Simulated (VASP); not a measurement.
# Ba2Hf (P6/mmm) in VASP: notebook

The runs below take Ba2Hf through single point, relaxation of cell and atoms, with PBE.

All numbers are computed with VASP 6.6.1; they aren't measurements. Logs are shortened: lines on timing, memory, paths and dates and some standing lists are left out, and cuts for length are marked.

## Step 1: The cell of the first run

It takes space group P6/mmm (No. 191, hexagonal). Conventional cell: a = 4.565 Å, b = 4.565 Å, c = 4.929 Å, α = 90.00°, β = 90.00°, γ = 120.00°. Ba (site symmetry -6m2) has 3 Ba at 2.64 Å and 6 Hf at 3.61 Å within 3.7 Å. Within 4.7 Å of Hf (site symmetry 6/mmm) lie 12 Ba at 3.61 Å and 6 Hf at 4.57 Å.

## Step 2: Single point, PBE

INCAR

```
SYSTEM = Ba2Hf
  ALGO = Normal
  EDIFF = 1E-6
  ENCUT = 500
  GGA = PE
  GGA_COMPAT = .False.
  ISIF = 2
  ISMEAR = 0
  LASPH = .True.
  LCHARG = .False.
  LREAL = .False.
  LWAVE = .False.
  NBANDS = 22
  NELM = 120
  PREC = Accurate
  SIGMA = 0.1
```

KPOINTS

```
k-points
0
Gamma
  6 6 4
  0 0 0
```

POSCAR

```
Ba2Hf
1.0
    4.5652489970      0.0000000000      0.0000000000
   -2.2826244985      3.9536216060      0.0000000000
    0.0000000000      0.0000000000      4.9292555615
Ba Hf
2 1
Direct
    0.3333333333      0.6666666667      0.5000000000
    0.6666666667      0.3333333333      0.5000000000
    0.0000000000      0.0000000000      0.0000000000
```

Potentials or basis: VASP PAW PBE potentials, release 64 (Ba_sv, Hf_pv).

Launch:

```bash
> cat potpaw_PBE.64/Ba_sv/POTCAR potpaw_PBE.64/Hf_pv/POTCAR > POTCAR
> mpirun -np 1 vasp_std > vasp.out
```

OUTCAR:

```text
SYSTEM = Ba2Hf
   EDIFF = 1E-6
   ENCUT = 500
   GGA = PE
   ISIF = 2
   ISMEAR = 0
   LASPH = .True.
   LREAL = .False.
   NELM = 120
   PREC = Accurate

 ion  position               nearest neighbor table
   1  0.333  0.667  0.500-   2 2.64   2 2.64   2 2.64   3 3.61   3 3.61   3 3.61   3 3.61   3 3.61
                             3 3.61
   2  0.667  0.333  0.500-   1 2.64   1 2.64   1 2.64   3 3.61   3 3.61   3 3.61   3 3.61   3 3.61
                             3 3.61
   3  0.000  0.000  0.000-   1 3.61   2 3.61   1 3.61   2 3.61   1 3.61   1 3.61   2 3.61   2 3.61
                             2 3.61   2 3.61   1 3.61   1 3.61

  LATTYP: Found a hexagonal cell.
 ALAT       =     4.5652489970
 C/A-ratio  =     1.0797342193

  Lattice vectors:

 A1 = (   4.5652489970,   0.0000000000,   0.0000000000)
 A2 = (  -2.2826244985,   3.9536216060,   0.0000000000)
 A3 = (   0.0000000000,   0.0000000000,   4.9292555615)

Analysis of symmetry for initial positions (statically):
=====================================================================
 Subroutine PRICEL returns:
 Original cell was already a primitive cell.

 Routine SETGRP: Setting up the symmetry group for a
 hexagonal supercell.

 Subroutine GETGRP returns: Found 24 space group operations
 (whereof 24 operations were pure point group operations)
 out of a pool of 24 trial point group operations.

The static configuration has the point symmetry D_6h.

Analysis of symmetry for dynamics (positions and initial velocities):
=====================================================================
 Subroutine PRICEL returns:
 Original cell was already a primitive cell.

 Routine SETGRP: Setting up the symmetry group for a
 hexagonal supercell.

 Subroutine GETGRP returns: Found 24 space group operations
 (whereof 24 operations were pure point group operations)
 out of a pool of 24 trial point group operations.

The dynamic configuration has the point symmetry D_6h.

 Subroutine INISYM returns: Found 24 space group operations
 (whereof 24 operations are pure point group operations),
 and found     1 'primitive' translations

----------------------------------------------------------------------------------------

                                     Primitive cell

  volume of cell :      88.9695

  direct lattice vectors                    reciprocal lattice vectors
     4.565248997  0.000000000  0.000000000     0.219046103  0.126466326  0.000000000
    -2.282624499  3.953621606  0.000000000     0.000000000  0.252932653  0.000000000
     0.000000000  0.000000000  4.929255561     0.000000000  0.000000000  0.202870390

  length of vectors
     4.565248997  4.565248997  4.929255561     0.252932653  0.252932653  0.202870390

  position of ions in fractional coordinates (direct lattice)
     0.333333333  0.666666667  0.500000000
     0.666666667  0.333333333  0.500000000
     0.000000000  0.000000000  0.000000000

  ion indices of the primitive-cell ions
   primitive index   ion index
                 1           1
                 2           2
                 3           3

----------------------------------------------------------------------------------------

 KPOINTS: k-points

Automatic generation of k-mesh.
 Grid dimensions read from file:
 generate k-points for:    6    6    4

 Generating k-lattice:

  Cartesian coordinates                     Fractional coordinates (reciprocal lattice)
     0.036507684  0.021077721  0.000000000     0.166666667  0.000000000  0.000000000
     0.000000000  0.042155442  0.000000000     0.000000000  0.166666667  0.000000000
     0.000000000  0.000000000  0.050717598     0.000000000  0.000000000  0.250000000

  Length of vectors
     0.042155442  0.042155442  0.050717598

  Shift w.r.t. Gamma in fractional coordinates (k-lattice)
     0.000000000  0.000000000  0.000000000

 Subroutine IBZKPT returns following result:
 ===========================================

 Found     21 irreducible k-points:

 Following reciprocal coordinates:
            Coordinates               Weight
  0.000000  0.000000  0.000000      1.000000
  0.166667 -0.000000  0.000000      6.000000
  0.333333 -0.000000  0.000000      6.000000
  0.500000 -0.000000  0.000000      3.000000
  0.166667  0.166667  0.000000      6.000000
  0.333333  0.166667  0.000000     12.000000
[... 13 lines left out ...]
  0.333333  0.166667  0.500000     12.000000
  0.333333  0.333333  0.500000      2.000000
   k-points           NKPTS =     21   k-points in BZ     NKDIM =     21   number of bands    NBANDS=     22
   number of dos      NEDOS =    301   number of ions     NIONS =      3
   total plane-waves  NPLWV =  46656
   dimension x,y,z NGX =    36 NGY =   36 NGZ =   36
   dimension x,y,z NGXF=    72 NGYF=   72 NGZF=   72
   ions per type =               2   1
   NGX,Y,Z   is equivalent  to a cutoff of  13.11, 13.11, 12.14 a.u.
   NGXF,Y,Z  is equivalent  to a cutoff of  26.22, 26.22, 24.28 a.u.
 SYSTEM =  Ba2Hf
   PREC   = accura    normal or accurate (medium, high low for compatibility)
   ISTART =      0    job   : 0-new  1-cont  2-samecut
   ICHARG =      2    charge: 1-file 2-atom 10-const
   ISPIN  =      1    spin polarized calculation?
   LNONCOLLINEAR =      F non collinear calculations
   LSORBIT =      F    spin-orbit coupling
   LASPH  =      T    aspherical Exc in radial PAW
   ENCUT  =  500.0 eV  36.75 Ry    6.06 a.u.   8.32  8.32  8.99*2*pi/ulx,y,z
   NELM   =    120;   NELMIN=  2; NELMDL= -5     # of ELM steps
   EDIFF  = 0.1E-05   stopping-criterion for ELM
   LREAL  =      F    real-space projection
   EDIFFG = 0.1E-04   stopping-criterion for IOM
   NSW    =      0    number of steps for IOM
   IBRION =     -1    ionic relax: 0-MD 1-quasi-New 2-CG
   NFREE  =      0    steps in history (QN), initial steepest desc. (CG)
   ISIF   =      2    stress and relaxation
   ISYM   =      2    0-nonsym 1-usesym 2-fastsym
   POTIM  = 0.5000    time-step for ionic-motion
   TEBEG  =    0.0;   TEEND  =   0.0 temperature during run
   PSTRESS=    0.0 pullay stress
   NELECT =      30.0000    total number of electrons
   NUPDOWN=      -1.0000    fix difference up-down
   EMIN   =  10.00;   EMAX   =-10.00  energy-range for DOS
   EFERMI =   0.00;   METHOD = LEGACY
   ISMEAR =     0;   SIGMA  =   0.10  broadening in eV -4-tet -1-fermi 0-gaus
   EFERMI_NEDOS =   21; number of points for ismear=-14 and -15
   IALGO  =     38    algorithm
   IMIX   =      4    mixing-type and parameters
     AMIX     =   0.40;   BMIX     =  1.00
     AMIX_MAG =   1.60;   BMIX_MAG =  1.00
  volume/ion in A,a.u.               =      29.66       200.13
  Fermi-wavevector in a.u.,A,eV,Ry     =   1.139467  2.153280 17.665590  1.298384
  Thomas-Fermi vector in A             =   2.276170
   LORBIT       =      0    0 simple, 1 ext, 2 COOP (PROOUT), +10 PAW based schemes
   GGA     = PE    functional components
   LHFCALC =     F    Hartree Fock is set to
   AEXX    =    0.0000 exact exchange contribution
   IVDW    =     0    specifies the selected vdW correction
   LEPSILON=     F    determine dielectric tensor
   LRPA    =     F    only Hartree local field effects (RPA)
 non-spin polarized calculation
 Gauss-broadening in eV      SIGMA  =   0.10
  energy-cutoff  :      500.00
  volume of cell :       88.97
 maximum number of plane-waves:      2280
 NGX is ok and might be reduce to    36

 number of electron      30.0000002 magnetization

 Free energy of the ion-electron system (eV)
  ---------------------------------------------------
  ext. energy  EPLUGINS =         0.00000000
  ---------------------------------------------------
  free energy    TOTEN  =        -5.93181143 eV

  energy without entropy =       -5.90438482  energy(sigma->0) =       -5.91809812

 E-fermi :   4.0620     XC(G=0): -10.0986

 val. band max:        4.0521547053   @ k =   0.3333  -0.0000   0.5000
 cond. band min:       4.0715212155   @ k =   0.3333   0.1667   0.0000
 fundamental gap:      0.0193665102
 Fermi energy:         4.0620363364

 k-point     1 :       0.0000    0.0000    0.0000
  band No.  band energies     occupation
      1     -27.6004      2.00000
      2     -27.6003      2.00000
      3     -27.6003      2.00000
      4     -25.6140      2.00000
      5     -22.1153      2.00000
      6     -12.3043      2.00000
[... 14 lines left out ...]
     21       8.2597      0.00000
     22       8.2597      0.00000

 k-point     2 :       0.1667   -0.0000    0.0000
  band No.  band energies     occupation
      1     -27.6038      2.00000
      2     -27.6010      2.00000
      3     -27.5999      2.00000
      4     -25.4605      2.00000
      5     -22.4206      2.00000
      6     -12.4419      2.00000
[... 14 lines left out ...]
     21       7.2999      0.00000
     22       7.9806      0.00000

 k-point     3 :       0.3333   -0.0000    0.0000
  band No.  band energies     occupation
      1     -27.6104      2.00000
      2     -27.6022      2.00000
      3     -27.5991      2.00000
      4     -25.0455      2.00000
      5     -23.1130      2.00000
      6     -12.6825      2.00000
[... 14 lines left out ...]
     21       7.0414      0.00000
     22       7.5044      0.00000

 k-point     4 :       0.5000   -0.0000    0.0000
  band No.  band energies     occupation
      1     -27.6135      2.00000
      2     -27.6028      2.00000
      3     -27.5986      2.00000
      4     -24.6882      2.00000
      5     -23.5983      2.00000
      6     -12.7897      2.00000
[... 14 lines left out ...]
     21       7.1500      0.00000
     22       8.0640      0.00000

 k-point     5 :       0.1667    0.1667    0.0000
  band No.  band energies     occupation
      1     -27.6082      2.00000
      2     -27.6025      2.00000
      3     -27.5993      2.00000
      4     -25.1707      2.00000
      5     -22.9208      2.00000
      6     -12.7039      2.00000
[... 342 lines left out ...]
 k-point    19 :       0.1667    0.1667    0.5000
  band No.  band energies     occupation
      1     -27.6069      2.00000
      2     -27.6054      2.00000
      3     -27.6019      2.00000
      4     -25.1627      2.00000
      5     -22.9178      2.00000
      6     -12.6936      2.00000
[... 14 lines left out ...]
     21       6.5234      0.00000
     22       8.1838      0.00000

 k-point    20 :       0.3333    0.1667    0.5000
  band No.  band energies     occupation
      1     -27.6082      2.00000
      2     -27.6035      2.00000
      3     -27.6029      2.00000
      4     -24.6926      2.00000
      5     -23.5902      2.00000
      6     -12.9395      2.00000
[... 14 lines left out ...]
     21       7.1975      0.00000
     22       8.1008      0.00000

 k-point    21 :       0.3333    0.3333    0.5000
  band No.  band energies     occupation
      1     -27.6066      2.00000
      2     -27.6066      2.00000
      3     -27.6018      2.00000
      4     -24.1730      2.00000
      5     -24.1730      2.00000
      6     -13.1055      2.00000
[... 14 lines left out ...]
     21       7.8469      0.00000
     22       7.8469      0.00000

------------------------ aborting loop because EDIFF is reached ----------------------------------------

  FORCE on cell =-STRESS in cart. coord.  units (eV):
  Direction    XX          YY          ZZ          XY          YZ          ZX
  --------------------------------------------------------------------------------------
  -------------------------------------------------------------------------------------
  Total       22.3453557     22.3453557     -0.4917005      0.0000000      0.0000000      0.0000000
  in kB      402.3990508    402.3990508     -8.8546275      0.0000000      0.0000000      0.0000000
  external PRESSURE =     265.3144914 kB  Pullay stress =       0.0000000 kB

 VOLUME and BASIS-vectors are now :
 -----------------------------------------------------------------------------
  energy-cutoff  :      500.00
  volume of cell :       88.97
      direct lattice vectors                 reciprocal lattice vectors
     4.565248997  0.000000000  0.000000000     0.219046103  0.126466326  0.000000000
    -2.282624499  3.953621606  0.000000000     0.000000000  0.252932653  0.000000000
     0.000000000  0.000000000  4.929255561     0.000000000  0.000000000  0.202870390

 POSITION                                       TOTAL-FORCE (eV/Angst)
 -----------------------------------------------------------------------------------
     -0.00000      2.63575      2.46463         0.000000      0.000000     -0.000000
      2.28262      1.31787      2.46463        -0.000000      0.000000      0.000000
      0.00000      0.00000      0.00000        -0.000000      0.000000      0.000000
 -----------------------------------------------------------------------------------
    total drift:                                0.000000     -0.000000     -0.000000

  FREE ENERGIE OF THE ION-ELECTRON SYSTEM (eV)
  ---------------------------------------------------
  free  energy   TOTEN  =        -5.9318114278 eV

  energy  without entropy=       -5.9043848159  energy(sigma->0) =       -5.91809812
```

It took 24 s on 1 thread of Intel Xeon 8481C, shared host; peak memory 0.22 GiB.

Results:

- Free energy: -5.9318 eV
- Pressure: 26.5 GPa
- Band gap on the k mesh: zero (bands 15 and 16 overlap by 0.49 eV)

Stress tensor (GPa, compression positive):
```
40.24  0.00  0.00
 0.00 40.24  0.00
 0.00  0.00 -0.89
```

Levels at points of the mesh, in eV from the Fermi level:
```
           k point  band 13  band 14  band 15  band 16  band 17  band 18
(0.00, 0.00, 0.00)    -1.74     0.34     0.34     0.69     0.69     1.28
(0.50, 0.00, 0.00)    -1.28    -1.20    -0.95     0.53     0.72     0.92
(0.00, 0.00, 0.50)    -0.94    -0.94    -0.65     0.96     0.96     0.97
(0.50, 0.00, 0.50)    -1.35    -0.56    -0.31    -0.04     0.40     1.37
```

Caveat: the stress differs along the axes, from -1 to 40 GPa; spin-orbit coupling is left out, which moves the levels of the heavy elements.

## Step 3: Single point, PBE

This run uses another cell than the first one, of 39.01 Å³/atom.

INCAR

```
SYSTEM = Ba2Hf
PREC = Accurate ; ENCUT = 500
EDIFF = 1E-6 ; ISMEAR = 0
SIGMA = 0.1 ; LREAL = .FALSE.
LASPH = .TRUE. ; NELM = 120
ALGO = Normal ; ISIF = 2
LWAVE = .FALSE. ; LCHARG = .FALSE.
GGA = PE ; NBANDS = 22
GGA_COMPAT = .FALSE.
```

KPOINTS

```
regular mesh
0
G
  3 3 6
  0 0 0
```

POSCAR

```
Ba2Hf
1.0
    6.2388290580      0.0000000000      0.0000000000
   -3.1194145290      5.4029844541      0.0000000000
    0.0000000000      0.0000000000      3.4722113333
Ba Hf
2 1
Direct
    0.3333333333      0.6666666667      0.5000000000
    0.6666666667      0.3333333333      0.5000000000
    0.0000000000      0.0000000000      0.0000000000
```

Potentials or basis: VASP PAW PBE potentials, release 64 (Ba_sv, Hf_pv).

Launch:

```bash
> cat potpaw_PBE.64/Ba_sv/POTCAR potpaw_PBE.64/Hf_pv/POTCAR > POTCAR
> mpirun -np 1 vasp_std > vasp.out
```

It took 29 s on 1 thread of Intel Xeon 8481C, shared host; peak memory 0.25 GiB.

The run converged. Its results:

- Free energy: -11.2995 eV
- Pressure: 0.3 GPa
- Band gap on the k mesh: zero (bands 15 and 16 overlap by 0.64 eV)

Stress tensor (GPa, compression positive):
```
0.16 0.00 0.00
0.00 0.16 0.00
0.00 0.00 0.58
```

Levels at points of the mesh, in eV from the Fermi level:
| k point | band 13 | band 14 | band 15 | band 16 | band 17 | band 18 |
| --- | --- | --- | --- | --- | --- | --- |
| (0.00, 0.00, 0.00) | -0.91 | 0.14 | 0.14 | 0.64 | 0.64 | 1.08 |
| (0.00, 0.00, 0.50) | -1.09 | -0.68 | -0.53 | -0.49 | -0.49 | 1.19 |

Caveat: the k points lie up to 0.39 Å⁻¹ apart, too coarse for converged energies and pressures of a metal; spin-orbit coupling is left out, which moves the levels of the heavy elements.

## Step 4: Relaxation of cell and atoms, PBE

This run uses another cell than the first one, of 39.01 Å³/atom.

INCAR

```
PREC     = Accurate       # precision mode
ENCUT    = 500            # plane-wave cutoff, eV
EDIFF    = 1E-7           # SCF threshold, eV
ISMEAR   = 0              # smearing method
SIGMA    = 0.1            # smearing width, eV
LREAL    = False          # projectors in reciprocal space
LASPH    = True           # aspherical terms in the spheres
NELM     = 120            # most SCF steps
ALGO     = Normal         # electronic algorithm
ISIF     = 3              # what is computed and relaxed
LWAVE    = False          # write WAVECAR
LCHARG   = False          # write CHGCAR
GGA      = PE             # functional
IBRION   = 2              # ionic algorithm
NSW      = 90             # ionic steps
EDIFFG   = -0.04          # ionic threshold
GGA_COMPAT= False        
NELMIN   = 4
```

KPOINTS

```
Automatic mesh
0
Gamma
  3 3 6
```

POSCAR is that of step 3.

Launch:

```bash
> cat potpaw_PBE.64/Ba_sv/POTCAR potpaw_PBE.64/Hf_pv/POTCAR > POTCAR
> mpirun -np 1 vasp_std > vasp.out
```

Wall time 68 s (1 thread of Intel Xeon 8481C, shared host); peak memory 0.26 GiB.

The run converged. Its results:

```
Free energy                           : -11.3019 eV
Relaxed volume                        : 39.62 Å³/atom
Relaxed cell                          : a = 6.256 Å, b = 6.256 Å, c = 3.507 Å, α = 90.00°, β = 90.00°, γ = 120.00°
Space group after relaxing (to 0.1 Å) : P6/mmm (No. 191)
Energy gained by relaxing             : 0.8 meV/atom
Ionic steps                           : 3
Pressure after relaxing               : 0.0 GPa
Band gap on the k mesh                : zero (bands 15 and 16 overlap by 0.63 eV)
```

Stress tensor (GPa, compression positive):
```
-0.10  0.00  0.00
 0.00 -0.10  0.00
 0.00  0.00  0.06
```

Step by step:
| step | energy change (eV) | largest force (eV/Å) | pressure (GPa) | volume (Å³) |
| --- | --- | --- | --- | --- |
| 1 | 0.0000 | 0.0000 | 0.30 | 117.04 |
| 2 | -0.0021 | 0.0000 | 0.06 | 118.26 |
| 3 | -0.0024 | 0.0000 | -0.05 | 118.86 |

Final structure:
```yaml
crystal:
  lattice:
    - [6.25587, 0.00000, 0.00000]
    - [-3.12794, 5.41774, 0.00000]
    - [0.00000, 0.00000, 3.50684]
  atoms:
    - { symbol: Ba, position: [0.33333, 0.66667, 0.50000] }
    - { symbol: Ba, position: [0.66667, 0.33333, 0.50000] }
    - { symbol: Hf, position: [0.00000, 0.00000, 0.00000] }
```

Levels at points of the mesh, in eV from the Fermi level:
| k point | band 12 | band 13 | band 14 | band 15 | band 16 | band 17 | band 18 | band 19 |
| --- | --- | --- | --- | --- | --- | --- | --- | --- |
| (0.00, 0.00, 0.00) | -4.11 | -0.90 | 0.14 | 0.14 | 0.62 | 0.62 | 1.10 | 1.19 |
| (0.00, 0.00, 0.50) | -1.06 | -1.06 | -0.73 | -0.57 | -0.48 | -0.48 | 1.20 | 1.20 |

Caveat: the k points lie up to 0.39 Å⁻¹ apart in the final cell, too coarse for converged energies and pressures of a metal; spin-orbit coupling is left out, which moves the levels of the heavy elements.

## Step 5: Summary

| task | cell | k mesh | gap on the mesh (eV) | pressure (GPa) |
| --- | --- | --- | --- | --- |
| single point | a = 4.565, b = 4.565, c = 4.929 Å, angles 90.0, 90.0, 120.0°, 3 atoms | 6 × 6 × 4 | none | 26.5 |
| single point | a = 6.239, b = 6.239, c = 3.472 Å, angles 90.0, 90.0, 120.0°, 3 atoms | 3 × 3 × 6 | none | 0.3 |
| relaxation of cell and atoms | relaxed from a = 6.239, b = 6.239, c = 3.472 Å, angles 90.0, 90.0, 120.0°, 3 atoms | 3 × 3 × 6 | none | 0.0 |

Alike in all rows: level PBE; potentials or basis VASP PAW PBE potentials, release 64 (Ba_sv, Hf_pv); no spin polarisation; cutoff (eV) 500; smearing gaussian 0.1 eV.

Caveats: some runs use coarse meshes; spin-orbit coupling is left out, which moves the levels of the heavy elements; the stress differs along the axes, from -1 to 40 GPa (at least some runs).

Absolute energies hang on the potentials; compare differences alone.

The gap in the log of VASP goes by the Fermi energy; the results here count the filled bands.